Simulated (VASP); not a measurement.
# Cd (Fm-3m) in VASP: further runs

The runs below take Cd through single point, with r2SCAN+D3(BJ), BLYP+D4.

Everything below comes from runs of VASP 6.6.1. Logs are shortened: lines on timing, memory, paths and dates and some standing lists are left out, and cuts for length are marked.

## (1) The cell of the first run

Symmetry: Fm-3m, No. 225, cubic system. Conventional cell: a = 4.436 Å, b = 4.436 Å, c = 4.436 Å, α = 90.00°, β = 90.00°, γ = 90.00°. Within 4.1 Å of Cd (site symmetry m-3m) lie 12 Cd at 3.14 Å.

This isn't the form of Cd at room conditions, which is hcp.

## (2) Single point, r2SCAN+D3(BJ), non-collinear spin, zero start, spin-orbit coupling

Input file POSCAR:

```
Cd
1.0
    0.0000000000      2.2181497500      2.2181497500
    2.2181497500      0.0000000000      2.2181497500
    2.2181497500      2.2181497500      0.0000000000
Cd
1
Direct
    0.0000000000      0.0000000000      0.0000000000
```

Input file INCAR.step1:

```
SYSTEM = Cd
PREC = Accurate
ENCUT = 520
ISMEAR = -1
SIGMA = 0.01
LREAL = .FALSE.
LASPH = .TRUE.
NELM = 150
MAGMOM = 0 0 0
LSORBIT = .TRUE.
GGA_COMPAT = .FALSE.
NBANDS = 23
GGA = PE
ALGO = Normal
EDIFF = 1E-4
LWAVE = .TRUE.
LCHARG = .FALSE.
```

Input file INCAR.step2:

```
SYSTEM = Cd
PREC = Accurate
ENCUT = 520
EDIFF = 1E-7
ISMEAR = -1
SIGMA = 0.01
LREAL = .FALSE.
LASPH = .TRUE.
NELM = 150
ALGO = Normal
ISIF = 2
LWAVE = .FALSE.
LCHARG = .FALSE.
MAGMOM = 0 0 0
LORBIT = 11
LSORBIT = .TRUE.
GGA_COMPAT = .FALSE.
LORBMOM = .TRUE.
METAGGA = R2SCAN
LMIXTAU = .TRUE.
IVDW = 12
NBANDS = 23
VDW_S6 = 1.0
VDW_S8 = 0.78981345
VDW_A1 = 0.49484001
VDW_A2 = 5.73083694
ISTART = 1
```

Input file KPOINTS:

```
Automatic mesh
0
G
  10 10 10
  0 0 0
```

Potentials or basis: VASP PAW PBE potentials, release 64 (Cd).

Command:

```
$ cat potpaw_PBE.64/Cd/POTCAR > POTCAR
$ cp INCAR.step1 INCAR
$ mpirun -np 1 vasp_ncl > vasp.out
$ cp INCAR.step2 INCAR
$ mpirun -np 1 vasp_ncl > vasp.out
```

OUTCAR:

```text
SYSTEM = Cd
   PREC = Accurate
   ENCUT = 520
   EDIFF = 1E-7
   ISMEAR = -1
   LREAL = .FALSE.
   LASPH = .TRUE.
   NELM = 150
   ISIF = 2
   LORBIT = 11
   LSORBIT = .TRUE.
   METAGGA = R2SCAN
   IVDW = 12
   ISTART = 1
 IVDW          = 12

 ion  position               nearest neighbor table
   1  0.000  0.000  0.000-

  LATTYP: Found a face centered cubic cell.
 ALAT       =     4.4362995000

  Lattice vectors:

 A1 = (   0.0000000000,   2.2181497500,   2.2181497500)
 A2 = (   2.2181497500,   0.0000000000,   2.2181497500)
 A3 = (   2.2181497500,   2.2181497500,   0.0000000000)

Analysis of symmetry for initial positions (statically):
=====================================================================
 Subroutine PRICEL returns:
 Original cell was already a primitive cell.

 Routine SETGRP: Setting up the symmetry group for a
 face centered cubic supercell.

 Subroutine GETGRP returns: Found 48 space group operations
 (whereof 48 operations were pure point group operations)
 out of a pool of 48 trial point group operations.

The static configuration has the point symmetry O_h .

Analysis of symmetry for dynamics (positions and initial velocities):
=====================================================================
 Subroutine PRICEL returns:
 Original cell was already a primitive cell.

 Routine SETGRP: Setting up the symmetry group for a
 face centered cubic supercell.

 Subroutine GETGRP returns: Found 48 space group operations
 (whereof 48 operations were pure point group operations)
 out of a pool of 48 trial point group operations.

The dynamic configuration has the point symmetry O_h .

Analysis of structural, dynamic, and magnetic symmetry:
=====================================================================
 Subroutine PRICEL returns:
 Original cell was already a primitive cell.

 Routine SETGRP: Setting up the symmetry group for a
 face centered cubic supercell.

 Subroutine GETGRP returns: Found 48 space group operations
 (whereof 48 operations were pure point group operations)
 out of a pool of 48 trial point group operations.

The overall configuration has the point symmetry O_h .

 Subroutine INISYM returns: Found 48 space group operations
 (whereof 48 operations are pure point group operations),
 and found     1 'primitive' translations

----------------------------------------------------------------------------------------

                                     Primitive cell

  volume of cell :      21.8274

  direct lattice vectors                    reciprocal lattice vectors
     0.000000000  2.218149750  2.218149750    -0.225413095  0.225413095  0.225413095
     2.218149750  0.000000000  2.218149750     0.225413095 -0.225413095  0.225413095
     2.218149750  2.218149750  0.000000000     0.225413095  0.225413095 -0.225413095

  length of vectors
     3.136937460  3.136937460  3.136937460     0.390426933  0.390426933  0.390426933

  position of ions in fractional coordinates (direct lattice)
     0.000000000  0.000000000  0.000000000

  ion indices of the primitive-cell ions
   primitive index   ion index
                 1           1

----------------------------------------------------------------------------------------

 KPOINTS: Automatic mesh

Automatic generation of k-mesh.
 Grid dimensions read from file:
 generate k-points for:   10   10   10

 Generating k-lattice:

  Cartesian coordinates                     Fractional coordinates (reciprocal lattice)
    -0.022541309  0.022541309  0.022541309     0.100000000  0.000000000  0.000000000
     0.022541309 -0.022541309  0.022541309     0.000000000  0.100000000  0.000000000
     0.022541309  0.022541309 -0.022541309     0.000000000  0.000000000  0.100000000

  Length of vectors
     0.039042693  0.039042693  0.039042693

  Shift w.r.t. Gamma in fractional coordinates (k-lattice)
     0.000000000  0.000000000  0.000000000

 Subroutine IBZKPT returns following result:
 ===========================================

 Found     47 irreducible k-points:

[... 44 lines left out ...]
   NELM   =    150;   NELMIN=  2; NELMDL=  0     # of ELM steps
   EDIFF  = 0.1E-06   stopping-criterion for ELM
   LREAL  =      F    real-space projection
   EDIFFG = 0.1E-05   stopping-criterion for IOM
   NSW    =      0    number of steps for IOM
   IBRION =     -1    ionic relax: 0-MD 1-quasi-New 2-CG
   NFREE  =      0    steps in history (QN), initial steepest desc. (CG)
   ISIF   =      2    stress and relaxation
   ISYM   =      2    0-nonsym 1-usesym 2-fastsym
   POTIM  = 0.5000    time-step for ionic-motion
   TEBEG  =    0.0;   TEEND  =   0.0 temperature during run
   PSTRESS=    0.0 pullay stress
   NELECT =      12.0000    total number of electrons
   NUPDOWN=      -1.0000    fix difference up-down
   EMIN   =  10.00;   EMAX   =-10.00  energy-range for DOS
   EFERMI =   0.00;   METHOD = LEGACY
   ISMEAR =    -1;   SIGMA  =   0.01  broadening in eV -4-tet -1-fermi 0-gaus
   EFERMI_NEDOS =   21; number of points for ismear=-14 and -15
   IALGO  =     38    algorithm
   IMIX   =      4    mixing-type and parameters
     AMIX     =   0.40;   BMIX     =  1.00
     AMIX_MAG =   1.60;   BMIX_MAG =  1.00
  volume/ion in A,a.u.               =      21.83       147.30
  Fermi-wavevector in a.u.,A,eV,Ry     =   1.341120  2.534350 24.471486  1.798604
  Thomas-Fermi vector in A             =   2.469379
   LORBIT       =     11    0 simple, 1 ext, 2 COOP (PROOUT), +10 PAW based schemes
   METAGGA = R2SCAN    functional components
   LHFCALC =     F    Hartree Fock is set to
   AEXX    =    0.0000 exact exchange contribution
   IVDW    =    12    specifies the selected vdW correction
   LEPSILON=     F    determine dielectric tensor
   LRPA    =     F    only Hartree local field effects (RPA)
  energy-cutoff  :      520.00
  volume of cell :       21.83
 maximum number of plane-waves:      1218
   NGX = 11   NGY = 11   NGZ = 11

 number of electron      12.0000003 magnetization      -0.0000000     -0.0000000     -0.0000000

 number of electron      12.0000003 magnetization       0.0000000     -0.0000000     -0.0000000

 number of electron      12.0000003 magnetization      -0.0000000      0.0000000      0.0000000

 Free energy of the ion-electron system (eV)
  ---------------------------------------------------
  ext. energy  EPLUGINS =         0.00000000
  ---------------------------------------------------
  free energy    TOTEN  =       -20.10389590 eV

  energy without entropy =      -20.10361353  energy(sigma->0) =      -20.10375472

 E-fermi :   2.9474     XC(G=0): -11.7642

 val. band max:        2.9328711075   @ k =  -0.4000   0.3000   0.0000
 cond. band min:       2.9772393085   @ k =  -0.4000   0.4000   0.0000
 fundamental gap:      0.0443682010
 Fermi energy:         2.9473718894

 k-point     1 :       0.0000    0.0000    0.0000
  band No.  band energies     occupation
      1      -7.0760      1.00000
      2      -7.0760      1.00000
      3      -7.0760      1.00000
      4      -7.0760      1.00000
      5      -6.5111      1.00000
      6      -6.5111      1.00000
[... 613 lines left out ...]
     22      16.7349      0.00000
     23      28.0528      0.00000

 [... further k-points ...]

------------------------ aborting loop because EDIFF is reached ----------------------------------------

 Edisp (eV)   -0.20748

 E8    (eV) :    -0.0727

  FORCE on cell =-STRESS in cart. coord.  units (eV):
  Direction    XX          YY          ZZ          XY          YZ          ZX
  --------------------------------------------------------------------------------------
  -------------------------------------------------------------------------------------
  Total      -0.19154    -0.19154    -0.19154    -0.00000     0.00000    -0.00000
  in kB     -14.05955   -14.05955   -14.05955    -0.00000     0.00000    -0.00000
  external pressure =      -14.06 kB  Pullay stress =        0.00 kB

 VOLUME and BASIS-vectors are now :
 -----------------------------------------------------------------------------
  energy-cutoff  :      520.00
  volume of cell :       21.83
      direct lattice vectors                 reciprocal lattice vectors
     0.000000000  2.218149750  2.218149750    -0.225413095  0.225413095  0.225413095
     2.218149750  0.000000000  2.218149750     0.225413095 -0.225413095  0.225413095
     2.218149750  2.218149750  0.000000000     0.225413095  0.225413095 -0.225413095

 POSITION                                       TOTAL-FORCE (eV/Angst)
 -----------------------------------------------------------------------------------
      0.00000      0.00000      0.00000         0.000000      0.000000      0.000000
 -----------------------------------------------------------------------------------
    total drift:                               -0.000000      0.000000     -0.000000

  FREE ENERGIE OF THE ION-ELECTRON SYSTEM (eV)
  ---------------------------------------------------
  free  energy   TOTEN  =       -20.3113769912 eV

  energy  without entropy=      -20.3110946209  energy(sigma->0) =      -20.31123581

 orbital moment (x)

 # of ion     p       d       tot
 ----------------------------------------
  1         0.000  -0.000  -0.000
 ----------------------------------------
            0.000  -0.000  -0.000

 orbital moment (y)

 # of ion     p       d       tot
 ----------------------------------------
  1         0.000  -0.000  -0.000
 ----------------------------------------
            0.000  -0.000  -0.000

 orbital moment (z)

 # of ion     p       d       tot
 ----------------------------------------
  1         0.000  -0.000  -0.000
 ----------------------------------------
            0.000  -0.000  -0.000

 Spin-Orbit-Coupling matrix elements

 Ion:    1  E_soc:     -0.0575441
 l=   1
     0.0000000    -0.0026456    -0.0026456
    -0.0026456     0.0000000    -0.0026456
    -0.0026456    -0.0026456     0.0000000
 l=   2
     0.0000000    -0.0013567     0.0000000    -0.0013567    -0.0055883
    -0.0013567     0.0000000    -0.0041913    -0.0013567    -0.0013971
     0.0000000    -0.0041913     0.0000000    -0.0041913     0.0000000
    -0.0013567    -0.0013567    -0.0041913     0.0000000    -0.0013971
    -0.0055883    -0.0013971     0.0000000    -0.0013971     0.0000000
 l=   3
     0.0000000     0.0000000     0.0000000     0.0000000     0.0000000     0.0000000     0.0000000
     0.0000000     0.0000000     0.0000000     0.0000000     0.0000000     0.0000000     0.0000000
     0.0000000     0.0000000     0.0000000     0.0000000     0.0000000     0.0000000     0.0000000
     0.0000000     0.0000000     0.0000000     0.0000000     0.0000000     0.0000000     0.0000000
     0.0000000     0.0000000     0.0000000     0.0000000     0.0000000     0.0000000     0.0000000
     0.0000000     0.0000000     0.0000000     0.0000000     0.0000000     0.0000000     0.0000000
     0.0000000     0.0000000     0.0000000     0.0000000     0.0000000     0.0000000     0.0000000

 total charge

# of ion       s       p       d       tot
------------------------------------------
    1        0.533   0.288   9.496  10.318

 magnetization (x)

# of ion       s       p       d       tot
------------------------------------------
    1        0.000  -0.000   0.000   0.000

 magnetization (y)

# of ion       s       p       d       tot
------------------------------------------
    1       -0.000  -0.000   0.000  -0.000

 magnetization (z)

# of ion       s       p       d       tot
------------------------------------------
    1        0.000   0.000   0.000   0.000
```

Wall time 3.4 min (1 thread of AMD EPYC 9R45 (Zen 5), shared host); peak memory 0.21 GiB.

Results:

```yaml
Free_energy: -20.3114 eV
Pressure: -1.4 GPa
Net_moment: 0.00 μB per cell
Valence_electrons_inside_the_program's_atomic_spheres: Cd 10.32
Dispersion_energy_per_atom: -0.207 eV
```

Moments on the atoms (μB; x, y, z):
```
Cd  0.00 0.00 0.00
```

Caveat: three body term missing; the PAW data sets were made with another functional, which shifts forces and pressure a little.

(Part 1 of 2 ends here.)
